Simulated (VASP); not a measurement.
Set up this calculation in VASP 6.6.1, as the native input.

```
Task                   : single point
Functional             : r2SCAN
Potentials or basis    : VASP PAW PBE potentials, release 64 (Zr_sv, B)
Cutoff                 : 520 eV
k mesh                 : 8 × 8 × 8
Occupations            : gaussian, width 0.05 eV
Spin                   : no spin polarisation
Dipole correction      : no
Further INCAR settings : ALGO = Normal; EDIFF = 1e-06; NBANDS = 16
```

Crystal: ZrB2.

```xyz
3
Lattice="3.1497 0.0000 0.0000 -1.5749 2.7277 0.0000 0.0000 0.0000 3.5185" Properties=species:S:1:pos:R:3 pbc="T T T"
Zr    0.0000    0.0000    0.0000
B     0.0000    1.8185    1.7592
B     1.5749    0.9092    1.7592
```

These files were run (other wordings do the same):

POSCAR

```
ZrB2
1.0
    3.1497030915      0.0000000000      0.0000000000
   -1.5748515457      2.7277228916      0.0000000000
    0.0000000000      0.0000000000      3.5184779290
Zr B
1 2
Direct
    0.0000000000      0.0000000000      0.0000000000
    0.3333333333      0.6666666667      0.5000000000
    0.6666666667      0.3333333333      0.5000000000
```

INCAR.step1

```
SYSTEM = ZrB2
PREC     = Accurate       ! precision mode
ENCUT    = 520            ! plane-wave cutoff, eV
ISMEAR   = 0              ! smearing method
SIGMA    = 0.05           ! smearing width, eV
LREAL    = .FALSE.        ! projectors in reciprocal space
LASPH    = .TRUE.         ! aspherical terms in the spheres
NELM     = 100            ! most SCF steps
NBANDS   = 16             ! bands
GGA      = PE             ! functional
ALGO     = Normal         ! electronic algorithm
EDIFF    = 1E-4           ! SCF threshold, eV
LWAVE    = .TRUE.         ! write WAVECAR
LCHARG   = .FALSE.        ! write CHGCAR
```

INCAR.step2

```
SYSTEM = ZrB2
PREC     = Accurate       ! precision mode
ENCUT    = 520            ! plane-wave cutoff, eV
EDIFF    = 1E-6           ! SCF threshold, eV
ISMEAR   = 0              ! smearing method
SIGMA    = 0.05           ! smearing width, eV
LREAL    = .FALSE.        ! projectors in reciprocal space
LASPH    = .TRUE.         ! aspherical terms in the spheres
NELM     = 100            ! most SCF steps
ALGO     = Normal         ! electronic algorithm
ISIF     = 2              ! what is computed and relaxed
LWAVE    = .FALSE.        ! write WAVECAR
LCHARG   = .FALSE.        ! write CHGCAR
METAGGA  = R2SCAN         ! meta-GGA
LMIXTAU  = .TRUE.       
NBANDS   = 16             ! bands
ISTART   = 1
```

KPOINTS

```
Automatic mesh
0
G
  8 8 8
  0 0 0
```

Potentials or basis: VASP PAW PBE potentials, release 64 (Zr_sv, B).

Command:

```bash
$ cat potpaw_PBE.64/Zr_sv/POTCAR potpaw_PBE.64/B/POTCAR > POTCAR
$ cp INCAR.step1 INCAR
$ mpirun -np 1 vasp_std > vasp.out
$ cp INCAR.step2 INCAR
$ mpirun -np 1 vasp_std > vasp.out
```

Results of the run:

| Item | Value |
| --- | --- |
| Pressure | 5.2 GPa |
| Band gap on the k mesh | zero (bands 9 and 10 overlap by 0.67 eV) |

Caveat: the cell stands under pressure; the PAW data sets were made with another functional, which shifts forces and pressure a little.

It took 37 s on 1 thread of Intel(R) Xeon(R) 6975P-C (Granite Rapids), with other jobs on the host, peak memory 0.16 GiB.
